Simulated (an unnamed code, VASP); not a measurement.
# Co3H in VASP and in the unnamed code

```
H Co
1.0
     3.32329    0.00000    0.00000
     0.00000    3.32329    0.00000
     0.00000    0.00000    3.32329
H Co
1 3
Direct
  0.00000 0.00000 0.00000
  0.50000 0.50000 0.00000
  0.50000 0.00000 0.50000
  0.00000 0.50000 0.50000
```

Alike in both runs: task single point; functional PBE; k mesh 5 × 5 × 5; occupations fermi-dirac, width 0.1 eV; collinear spin.

```csv
,VASP,unnamed code
version,VASP 6.6.1,unnamed-code development build
potentials or method,"VASP PAW PBE potentials, release 64 (H, Co), cutoff 600 eV","PAW hard, scalar-relativistic"
```

```csv
,VASP,unnamed code,unnamed code less VASP
net moment per atom (μB),1.36,1.37,+0.006
size of the moment on the site where the two differ most (μB),1.81,1.84,+0.032
```

Site moments also hang on the region over which each program counts them. With one functional, cell and mesh, what is left measures potentials, basis and numerics.

The k mesh is coarse, so the values compare programs but aren't converged.
